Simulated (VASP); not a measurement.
BiS, 2 atoms in the cell. The structure is cubic, space group Fm-3m (No. 225). Conventional cell: a = 5.856 Å, b = 5.856 Å, c = 5.856 Å, α = 90.00°, β = 90.00°, γ = 90.00°. Bi (site symmetry m-3m) has 6 S at 2.93 Å within 3.9 Å. Within 3.9 Å of S (site symmetry m-3m) lie 6 Bi at 2.93 Å. 

```yaml
Program: VASP 6.6.1
Task: single point
Functional: PBEsol
Potentials_or_basis: VASP PAW PBE potentials, release 64 (Bi_d, S)
Cutoff: 500 eV
k_mesh: 10 × 10 × 10
Occupations: gaussian, width 0.05 eV
Spin: no spin polarisation
Dipole_correction: no
Further_INCAR_settings: ALGO = Normal; EDIFF = 1e-06; NBANDS = 18
```

Potentials or basis: VASP PAW PBE potentials, release 64 (Bi_d, S).

Run with:

```sh
$ cat potpaw_PBE.64/Bi_d/POTCAR potpaw_PBE.64/S/POTCAR > POTCAR
$ mpirun -np 1 vasp_std > vasp.out
```

Hardware: 1 thread of Intel Xeon 8481C (shared host).

Q: Estimate the wall time of this run.

A: Wall time 26 s on 1 thread of Intel Xeon 8481C, on a shared host, peak memory 0.19 GiB. Counts: scf iterations 12, k points 47.
